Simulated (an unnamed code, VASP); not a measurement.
# GaS2 in VASP and in the unnamed code

```
CELL_PARAMETERS angstrom
1.76407 1.01848 5.22625
-1.76407 1.01848 5.22625
0.00000 -2.03697 5.22625
ATOMIC_POSITIONS crystal
Ga 0.99935 0.99935 0.99935
S 0.24200 0.24200 0.24200
S 0.42535 0.42535 0.42535
```

Alike in both runs: functional PBE; k mesh 18 × 18 × 18; occupations gaussian, width 0.1 eV; no spin polarisation.

The unnamed code relaxed the structure, and its values are those at the end. VASP's run is a single point on that final structure, the one shown.

```csv
,VASP,unnamed code
version,VASP 6.6.1,unnamed code
potentials or method,"VASP PAW PBE potentials, release 64 (Ga_d, S)","scalar-relativistic, plane waves, PAW"
plane-wave cutoff (eV),520,420
valence electrons in the cell,25,25
```

```tsv
	VASP	unnamed code	unnamed code less VASP
gap on the k mesh at the Fermi level (eV)	none	none	-
pressure (GPa)	0.0	0.0	0.00
rms of the force components (eV/Å)	0.004	0.004	+0.0001
```

A gap of «none» marks a metal or a gap that the smearing closes.

Cost of the runs:

|  | VASP | unnamed code |
| --- | --- | --- |
| wall time | not given | 229 s |
| run on | 1 core | 1 thread |
| processor | Intel Xeon Platinum 8259CL (Skylake/Cascade Lake) | Arm Neoverse V1 |
| launch command | `mpirun -np 1 vasp_std > vasp.out` | `dft run input.yaml --threads 1 --pin off --max-ram 2560MiB --backend cpu --events-out ev --progress --plain --runs-dir out` |

Each time is that of a single run on a shared host, so it is rough. The unnamed code's time covers its whole relaxation, of 4 steps. The unnamed code was a development build. These times show the scale of the cost.
